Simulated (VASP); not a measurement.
A run of VASP 6.6.1:

The input INCAR:

```
SYSTEM = NbSN
PREC = Accurate
ENCUT = 520
EDIFF = 1E-7
ISMEAR = -1
SIGMA = 0.05
LREAL = .FALSE.
LASPH = .TRUE.
NELM = 60
ALGO = Normal
ISIF = 2
LWAVE = .FALSE.
LCHARG = .FALSE.
GGA = PE
NBANDS = 33
```

The input KPOINTS:

```
Automatic mesh
0
G
  7 7 5
  0 0 0
```

Contents of POSCAR:

```
NbSN
1.0
    3.5921760000      0.0000000000      0.0000000000
    0.0000000000      3.5921760000      0.0000000000
    0.0000000000      0.0000000000      6.1223160000
Nb S N
2 2 2
Direct
    0.0085270000      0.4886480000      0.8162820000
    0.4955030000     -0.0093670000      0.1831970000
   -0.0049250000      0.5037530000      0.3901960000
    0.4922910000      0.0191330000      0.6179490000
   -0.0043080000      0.0008660000      0.0030500000
    0.5117240000      0.5123790000     -0.0057330000
```

Potentials or basis: VASP PAW PBE potentials, release 64 (Nb_sv, S, N).

Command:

```bash
$ cat potpaw_PBE.64/Nb_sv/POTCAR potpaw_PBE.64/S/POTCAR potpaw_PBE.64/N/POTCAR > POTCAR
$ mpirun -np 1 vasp_std > vasp.out
```

Hardware: 1 thread of AMD EPYC 7R43 64-Core Processor (Zen 3), on a shared host.

Q: Estimate the wall time of this run.

A: Wall time 11 min on 1 thread of AMD EPYC 7R43 64-Core Processor (Zen 3) (shared host), peak memory 0.35 GiB. Counts: scf iterations 17, k points 123.
